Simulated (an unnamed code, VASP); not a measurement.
# Two plane-wave programs on Ge

```
Ge
1.0
     0.00000    0.00000   -2.81864
    -2.57386    2.57316    1.40932
     5.14772    5.14633    0.00000
Ge
4
Direct
  0.25021 0.25000 0.12500
  0.75021 0.25000 0.62500
  0.24979 0.75000 0.37500
  0.74979 0.75000 0.87500
```

Alike in both runs: task single point; functional r2SCAN; k mesh 12 × 12 × 6; occupations gaussian, width 0.15 eV; no spin polarisation.

|  | VASP | unnamed code |
| --- | --- | --- |
| version | VASP 6.6.1 | unnamed code |
| potentials or method | VASP PAW PBE potentials, release 64 (Ge_d) | scalar-relativistic, plane waves, PAW |
| plane-wave cutoff (eV) | 520 | 500 |
| valence electrons in the cell | 56 | 56 |

The unnamed code gave:

```
gap on the k mesh at the Fermi level (eV)                     : none
pressure (GPa)                                                : -0.1
traceless stress, the component that is largest in VASP (GPa) : 0.25
```

What did VASP give for the same quantities?

gap on the k mesh at the Fermi level (eV): none; pressure (GPa): -0.2; traceless stress, the component that is largest in VASP (GPa): 0.25.

VASP's potentials were made for PBE, not for r2SCAN. A gap of «none» marks a metal or a gap that the smearing closes.

How long it took:

|  | VASP | unnamed code |
| --- | --- | --- |
| wall time | not given | 15 s |
| run on | 1 core | 2 threads |
| processor | virtual AMD Turin | Intel Xeon 6975P-C (Granite Rapids) |
| launch command | `mpirun -np 1 vasp_std > vasp.out` | `dft run input.yaml --threads 2 --pin off --max-ram 5120MiB --backend cpu --events-out ev --progress --plain --runs-dir out` |

Each run was timed once on a host shared with other jobs, which can slow it. A run may also have computed things that aren't shown. The unnamed code was a development build. These times show the scale of the cost.
